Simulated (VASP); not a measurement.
# MnPt3 (Pm-3m) in VASP: further runs

The runs below take MnPt3 through single point, with LDA.

Program: VASP 6.6.1. These are calculated values, not measurements. Logs are shortened: lines on timing, memory, paths and dates and some standing lists are left out, and cuts for length are marked.

### 1 The cell of the first run

It takes space group Pm-3m (No. 221, cubic). The conventional cell has a = 3.842 Å, b = 3.842 Å, c = 3.842 Å, α = 90.00°, β = 90.00°, γ = 90.00°. Within 3.6 Å of Mn (site symmetry m-3m) lie 12 Pt at 2.72 Å. Pt (site symmetry 4/mmm) has 4 Mn at 2.72 Å and 8 Pt at 2.72 Å within 3.6 Å.

### 2 Single point, LDA

The input, INCAR:

```
PREC = Accurate
ENCUT = 520
EDIFF = 1E-6
ISMEAR = 0
SIGMA = 0.05
LREAL = False
LASPH = True
NELM = 80
ALGO = Fast
ISIF = 2
LWAVE = False
LCHARG = False
NBANDS = 30
```

The input, KPOINTS:

```
regular mesh
0
Gamma
  10 10 10
```

The input, POSCAR:

```
MnPt3
1.0
    3.8422971783      0.0000000000      0.0000000000
    0.0000000000      3.8422971783      0.0000000000
    0.0000000000      0.0000000000      3.8422971783
Mn Pt
1 3
Direct
    0.0000000000      0.0000000000      0.0000000000
    0.0000000000      0.5000000000      0.5000000000
    0.5000000000      0.0000000000      0.5000000000
    0.5000000000      0.5000000000      0.0000000000
```

Potentials or basis: VASP PAW LDA potentials, release 64 (Mn_pv, Pt).

Command:

```console
$ cat potpaw_LDA.64/Mn_pv/POTCAR potpaw_LDA.64/Pt/POTCAR > POTCAR
$ mpirun -np 1 vasp_std > vasp.out
```

OUTCAR:

```text
PREC = Accurate
   ENCUT = 520
   EDIFF = 1E-6
   ISMEAR = 0
   LREAL = False
   LASPH = True
   NELM = 80
   ISIF = 2

 ion  position               nearest neighbor table
   1  0.000  0.000  0.000-   2 2.72   3 2.72   4 2.72   2 2.72   3 2.72   2 2.72   4 2.72   2 2.72
                             3 2.72   4 2.72   3 2.72   4 2.72
   2  0.000  0.500  0.500-   1 2.72   3 2.72   4 2.72   1 2.72   4 2.72   1 2.72   3 2.72   1 2.72
                             3 2.72   4 2.72   4 2.72   3 2.72
   3  0.500  0.000  0.500-   1 2.72   2 2.72   4 2.72   1 2.72   4 2.72   2 2.72   4 2.72   4 2.72
                             1 2.72   2 2.72   1 2.72   2 2.72
   4  0.500  0.500  0.000-   1 2.72   2 2.72   3 2.72   2 2.72   3 2.72   1 2.72   3 2.72   3 2.72
                             1 2.72   2 2.72   2 2.72   1 2.72

  LATTYP: Found a simple cubic cell.
 ALAT       =     3.8422971783

  Lattice vectors:

 A1 = (   3.8422971783,   0.0000000000,   0.0000000000)
 A2 = (   0.0000000000,   3.8422971783,   0.0000000000)
 A3 = (   0.0000000000,   0.0000000000,   3.8422971783)

Analysis of symmetry for initial positions (statically):
=====================================================================
 Subroutine PRICEL returns:
 Original cell was already a primitive cell.

 Routine SETGRP: Setting up the symmetry group for a
 simple cubic supercell.

 Subroutine GETGRP returns: Found 48 space group operations
 (whereof 48 operations were pure point group operations)
 out of a pool of 48 trial point group operations.

The static configuration has the point symmetry O_h .

Analysis of symmetry for dynamics (positions and initial velocities):
=====================================================================
 Subroutine PRICEL returns:
 Original cell was already a primitive cell.

 Routine SETGRP: Setting up the symmetry group for a
 simple cubic supercell.

 Subroutine GETGRP returns: Found 48 space group operations
 (whereof 48 operations were pure point group operations)
 out of a pool of 48 trial point group operations.

The dynamic configuration has the point symmetry O_h .

 Subroutine INISYM returns: Found 48 space group operations
 (whereof 48 operations are pure point group operations),
 and found     1 'primitive' translations

----------------------------------------------------------------------------------------

                                     Primitive cell

  volume of cell :      56.7248

  direct lattice vectors                    reciprocal lattice vectors
     3.842297178  0.000000000  0.000000000     0.260260972  0.000000000  0.000000000
     0.000000000  3.842297178  0.000000000     0.000000000  0.260260972  0.000000000
     0.000000000  0.000000000  3.842297178     0.000000000  0.000000000  0.260260972

  length of vectors
     3.842297178  3.842297178  3.842297178     0.260260972  0.260260972  0.260260972

  position of ions in fractional coordinates (direct lattice)
     0.000000000  0.000000000  0.000000000
     0.000000000  0.500000000  0.500000000
     0.500000000  0.000000000  0.500000000
     0.500000000  0.500000000  0.000000000

  ion indices of the primitive-cell ions
   primitive index   ion index
                 1           1
                 2           2
                 3           3
                 4           4

----------------------------------------------------------------------------------------

 KPOINTS: regular mesh

Automatic generation of k-mesh.
 Grid dimensions read from file:
 generate k-points for:   10   10   10

 Generating k-lattice:

  Cartesian coordinates                     Fractional coordinates (reciprocal lattice)
     0.026026097  0.000000000  0.000000000     0.100000000  0.000000000  0.000000000
     0.000000000  0.026026097  0.000000000     0.000000000  0.100000000  0.000000000
     0.000000000  0.000000000  0.026026097     0.000000000  0.000000000  0.100000000

  Length of vectors
     0.026026097  0.026026097  0.026026097

  Shift w.r.t. Gamma in fractional coordinates (k-lattice)
     0.000000000  0.000000000  0.000000000

 Subroutine IBZKPT returns following result:
 ===========================================

 Found     56 irreducible k-points:

 Following reciprocal coordinates:
            Coordinates               Weight
  0.000000  0.000000  0.000000      1.000000
  0.100000  0.000000  0.000000      6.000000
  0.200000  0.000000  0.000000      6.000000
  0.300000  0.000000  0.000000      6.000000
  0.400000  0.000000  0.000000      6.000000
  0.500000  0.000000  0.000000      3.000000
[... 16 lines left out ...]
  0.200000  0.100000  0.100000     24.000000
  0.300000  0.100000  0.100000     24.000000
 [... further k-points ...]
   k-points           NKPTS =     56   k-points in BZ     NKDIM =     56   number of bands    NBANDS=     30
   number of dos      NEDOS =    301   number of ions     NIONS =      4
   total plane-waves  NPLWV =  27000
   dimension x,y,z NGX =    30 NGY =   30 NGZ =   30
   dimension x,y,z NGXF=    60 NGYF=   60 NGZF=   60
   ions per type =               1   3
   NGX,Y,Z   is equivalent  to a cutoff of  12.98, 12.98, 12.98 a.u.
   NGXF,Y,Z  is equivalent  to a cutoff of  25.96, 25.96, 25.96 a.u.
 SYSTEM =  unknown system
   PREC   = accura    normal or accurate (medium, high low for compatibility)
   ISTART =      0    job   : 0-new  1-cont  2-samecut
   ICHARG =      2    charge: 1-file 2-atom 10-const
   ISPIN  =      1    spin polarized calculation?
   LNONCOLLINEAR =      F non collinear calculations
   LSORBIT =      F    spin-orbit coupling
   LASPH  =      T    aspherical Exc in radial PAW
   ENCUT  =  520.0 eV  38.22 Ry    6.18 a.u.   7.14  7.14  7.14*2*pi/ulx,y,z
   NELM   =     80;   NELMIN=  2; NELMDL= -5     # of ELM steps
   EDIFF  = 0.1E-05   stopping-criterion for ELM
   LREAL  =      F    real-space projection
   EDIFFG = 0.1E-04   stopping-criterion for IOM
   NSW    =      0    number of steps for IOM
   IBRION =     -1    ionic relax: 0-MD 1-quasi-New 2-CG
   NFREE  =      0    steps in history (QN), initial steepest desc. (CG)
   ISIF   =      2    stress and relaxation
   ISYM   =      2    0-nonsym 1-usesym 2-fastsym
   POTIM  = 0.5000    time-step for ionic-motion
   TEBEG  =    0.0;   TEEND  =   0.0 temperature during run
   PSTRESS=    0.0 pullay stress
   NELECT =      43.0000    total number of electrons
   NUPDOWN=      -1.0000    fix difference up-down
   EMIN   =  10.00;   EMAX   =-10.00  energy-range for DOS
   EFERMI =   0.00;   METHOD = LEGACY
   ISMEAR =     0;   SIGMA  =   0.05  broadening in eV -4-tet -1-fermi 0-gaus
   EFERMI_NEDOS =   21; number of points for ismear=-14 and -15
   IALGO  =     68    algorithm
   IMIX   =      4    mixing-type and parameters
     AMIX     =   0.40;   BMIX     =  1.00
     AMIX_MAG =   1.60;   BMIX_MAG =  1.00
  volume/ion in A,a.u.               =      14.18        95.70
  Fermi-wavevector in a.u.,A,eV,Ry     =   1.492703  2.820799 30.315982  2.228162
  Thomas-Fermi vector in A             =   2.605197
   LORBIT       =      0    0 simple, 1 ext, 2 COOP (PROOUT), +10 PAW based schemes
   GGA     = CA    functional components
   LHFCALC =     F    Hartree Fock is set to
   AEXX    =    0.0000 exact exchange contribution
   IVDW    =     0    specifies the selected vdW correction
   LEPSILON=     F    determine dielectric tensor
   LRPA    =     F    only Hartree local field effects (RPA)
 non-spin polarized calculation
 RMM-DIIS sequential band-by-band and
 Gauss-broadening in eV      SIGMA  =   0.05
  energy-cutoff  :      520.00
  volume of cell :       56.72
 maximum number of plane-waves:      1568
 NGX is ok and might be reduce to    30
   NGX = 15   NGY = 15   NGZ = 15

 number of electron      42.9999987 magnetization

 Free energy of the ion-electron system (eV)
  ---------------------------------------------------
  ext. energy  EPLUGINS =         0.00000000
  ---------------------------------------------------
  free energy    TOTEN  =       -32.55142035 eV

  energy without entropy =      -32.54364652  energy(sigma->0) =      -32.54753343

 E-fermi :  11.1311     XC(G=0): -13.7408

 val. band max:       11.1147226593   @ k =   0.2000   0.1000   0.1000
 cond. band min:      11.1499484176   @ k =   0.1000   0.1000   0.0000
 fundamental gap:      0.0352257583
 Fermi energy:        11.1311152659

 k-point     1 :       0.0000    0.0000    0.0000
  band No.  band energies     occupation
      1     -36.5176      2.00000
      2     -36.5176      2.00000
      3     -36.5176      2.00000
      4       0.8741      2.00000
      5       3.5420      2.00000
      6       4.4320      2.00000
[... 22 lines left out ...]
     29      19.9877      0.00000
     30      22.4236      0.00000

 k-point     2 :       0.1000    0.0000    0.0000
  band No.  band energies     occupation
      1     -36.5180      2.00000
      2     -36.5176      2.00000
      3     -36.5176      2.00000
      4       1.0094      2.00000
      5       3.6318      2.00000
      6       4.4689      2.00000
[... 22 lines left out ...]
     29      20.2521      0.00000
     30      22.4486      0.00000

 k-point     3 :       0.2000    0.0000    0.0000
  band No.  band energies     occupation
      1     -36.5192      2.00000
      2     -36.5178      2.00000
      3     -36.5178      2.00000
      4       1.4037      2.00000
      5       3.8843      2.00000
      6       4.5612      2.00000
[... 22 lines left out ...]
     29      20.1047      0.00000
     30      22.2689      0.00000

 k-point     4 :       0.3000    0.0000    0.0000
  band No.  band energies     occupation
      1     -36.5206      2.00000
      2     -36.5181      2.00000
      3     -36.5181      2.00000
      4       2.0143      2.00000
      5       4.2345      2.00000
      6       4.6540      2.00000
[... 616 lines left out ...]
     29      20.3233      0.00000
     30      21.4355      0.00000

 k-point    23 :       0.2000    0.1000    0.1000
  band No.  band energies     occupation
      1     -36.5194      2.00000
      2     -36.5183      2.00000
      3     -36.5181      2.00000
      4       1.6504      2.00000
      5       4.0552      2.00000
      6       4.6907      2.00000
[... 22 lines left out ...]
     29      20.1300      0.00000
     30      21.9421      0.00000

 k-point    24 :       0.3000    0.1000    0.1000
  band No.  band energies     occupation
      1     -36.5206      2.00000
      2     -36.5186      2.00000
      3     -36.5183      2.00000
      4       2.2378      2.00000
      5       4.4027      2.00000
      6       4.7862      2.00000
[... 22 lines left out ...]
     29      19.4592      0.00000
     30      21.9192      0.00000

 [... further k-points ...]

------------------------ aborting loop because EDIFF is reached ----------------------------------------

  FORCE on cell =-STRESS in cart. coord.  units (eV):
  Direction    XX          YY          ZZ          XY          YZ          ZX
  --------------------------------------------------------------------------------------
  -------------------------------------------------------------------------------------
  Total       -3.5491319     -3.5491319     -3.5491319     -0.0000000      0.0000000     -0.0000000
  in kB     -100.2443413   -100.2443413   -100.2443413     -0.0000000      0.0000000     -0.0000000
  external PRESSURE =    -100.2443413 kB  Pullay stress =       0.0000000 kB

 VOLUME and BASIS-vectors are now :
 -----------------------------------------------------------------------------
  energy-cutoff  :      520.00
  volume of cell :       56.72
      direct lattice vectors                 reciprocal lattice vectors
     3.842297178  0.000000000  0.000000000     0.260260972  0.000000000  0.000000000
     0.000000000  3.842297178  0.000000000     0.000000000  0.260260972  0.000000000
     0.000000000  0.000000000  3.842297178     0.000000000  0.000000000  0.260260972

 POSITION                                       TOTAL-FORCE (eV/Angst)
 -----------------------------------------------------------------------------------
      0.00000      0.00000      0.00000         0.000000      0.000000      0.000000
      0.00000      1.92115      1.92115         0.000000      0.000000      0.000000
      1.92115      0.00000      1.92115         0.000000      0.000000      0.000000
      1.92115      1.92115      0.00000         0.000000      0.000000      0.000000
 -----------------------------------------------------------------------------------
    total drift:                                0.000000      0.000000     -0.000000

  FREE ENERGIE OF THE ION-ELECTRON SYSTEM (eV)
  ---------------------------------------------------
  free  energy   TOTEN  =       -32.5514203470 eV

  energy  without entropy=      -32.5436465176  energy(sigma->0) =      -32.54753343
```

Run time: 2.8 min. Hardware: 1 thread of AMD EPYC 7R13, shared host; peak memory 0.18 GiB.

Results:

```yaml
Free_energy: -32.5514 eV
Pressure: -10.0 GPa
Band_gap_on_the_k_mesh: zero (an odd number of electrons rules out a gap without spin polarisation)
```

Caveat: the cell stands under tension; spin-orbit coupling is left out, which moves the levels of the heavy elements; the run has no spin polarisation. Spin polarisation is off, so any magnetic state and its effect on volume and gap are missing.

### 3 Single point, LDA, collinear spin, ferromagnetic start (14.18 Å³/atom)

The input, INCAR:

```
SYSTEM = MnPt3
PREC = Accurate
ENCUT = 520
EDIFF = 1E-7
ISMEAR = 0
SIGMA = 0.05
LREAL = .FALSE.
LASPH = .TRUE.
NELM = 150
ALGO = Fast
ISIF = 2
LWAVE = .FALSE.
LCHARG = .FALSE.
ISPIN = 2
MAGMOM = 3.84 0 0 0
LORBIT = 11
LMAXMIX = 4
GGA = CA
NBANDS = 34
```

The input, KPOINTS:

```
regular mesh
0
G
  10 10 10
  0 0 0
```

POSCAR is that of step 2.

Potentials or basis: VASP PAW LDA potentials, release 64 (Mn_pv, Pt).

Command:

```console
$ cat potpaw_LDA.64/Mn_pv/POTCAR potpaw_LDA.64/Pt/POTCAR > POTCAR
$ mpirun -np 1 vasp_std > vasp.out
```

Run time: 6.4 min. Hardware: 1 thread of AMD EPYC 7R13, shared host; peak memory 0.24 GiB.

Results (log left out):

- Free energy: -33.4705 eV
- Pressure: 0.3 GPa
- Net moment: 4.10 μB per cell
- Site moments: Mn +3.52; Pt +0.14 μB
- Valence electrons inside the program's atomic spheres: Mn 11.59; Pt 9.46

Levels at points of the mesh, in eV from the Fermi level:
Spin up:
| k point | band 20 | band 21 | band 22 | band 23 | band 24 | band 25 | band 26 | band 27 |
| --- | --- | --- | --- | --- | --- | --- | --- | --- |
| (0.00, 0.00, 0.00) | -0.02 | 0.12 | 0.61 | 0.61 | 0.61 | 1.72 | 1.72 | 1.72 |
| (0.50, 0.00, 0.00) | -1.82 | -1.68 | -1.00 | -0.84 | -0.03 | 0.61 | 7.78 | 7.78 |
| (0.50, 0.50, 0.00) | -1.88 | -1.67 | -1.56 | -1.56 | 0.93 | 1.73 | 2.08 | 2.08 |
| (0.50, 0.50, 0.50) | -0.30 | -0.30 | -0.30 | -0.26 | -0.26 | 0.12 | 0.12 | 0.12 |
Spin down:
| k point | band 15 | band 16 | band 17 | band 18 | band 19 | band 20 | band 21 | band 22 | band 23 | band 24 |
| --- | --- | --- | --- | --- | --- | --- | --- | --- | --- | --- |
| (0.00, 0.00, 0.00) | -1.03 | 0.24 | 0.73 | 0.73 | 0.73 | 1.94 | 1.94 | 1.96 | 1.96 | 1.96 |
| (0.50, 0.00, 0.00) | -2.70 | -2.11 | -2.11 | -1.96 | -0.73 | 0.59 | 0.59 | 0.73 | 1.07 | 1.44 |
| (0.50, 0.50, 0.00) | -2.63 | -2.63 | -2.63 | -1.77 | -1.56 | -1.49 | 0.92 | 0.92 | 1.09 | 2.23 |
| (0.50, 0.50, 0.50) | -2.22 | -0.51 | -0.39 | -0.39 | -0.39 | 0.24 | 0.24 | 0.24 | 1.76 | 1.76 |

Caveat: spin-orbit coupling is left out, which moves the levels of the heavy elements.
